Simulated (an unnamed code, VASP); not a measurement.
Two plane-wave programs on Si

```
CELL_PARAMETERS angstrom
2.55503 0.00000 0.00000
-1.27751 2.21272 0.00000
0.00000 0.00000 2.34304
ATOMIC_POSITIONS crystal
Si 0.00000 0.00000 0.00000
```

Change from the starting cell: strain -0.025 along x and y, -0.050 along z, atoms carried along.

Alike in both runs: task single point; functional r2SCAN; k mesh 24 × 24 × 20; occupations gaussian, width 0.15 eV; no spin polarisation.

|  | VASP | unnamed code |
| --- | --- | --- |
| version | VASP 6.6.1 | unnamed code |
| potentials or method | VASP PAW PBE potentials, release 64 (Si) | scalar-relativistic, plane waves, PAW |
| plane-wave cutoff (eV) | 520 | 500 |
| valence electrons in the cell | 4 | 4 |

```tsv
	VASP	unnamed code	unnamed code less VASP
gap on the k mesh at the Fermi level (eV)	none	none	-
pressure (GPa)	18.3	18.4	+0.11
traceless stress, the component that is largest in VASP (GPa)	7.77	7.90	+0.130
```

VASP's potentials were made for PBE, not for r2SCAN. A gap of «none» marks a metal or a gap that the smearing closes. The functional is the same, so the differences come from potentials, cutoffs and numerics.

Time and hardware:

|  | VASP | unnamed code |
| --- | --- | --- |
| wall time | not given | 6.2 s |
| run on | 1 core | 1 thread |
| processor | Intel Xeon Platinum 8259CL (Skylake/Cascade Lake) | Intel Xeon at 2.7 GHz |
| launch command | `mpirun -np 1 vasp_std > vasp.out` | `dft run input.yaml --threads 1 --pin off --max-ram 2560MiB --backend cpu --events-out ev --progress --plain --runs-dir out` |

Each time is that of a single run on a host shared with other jobs, which can slow it. A time includes anything else that the run computed. The unnamed code was a development build. These times show the scale of the cost.
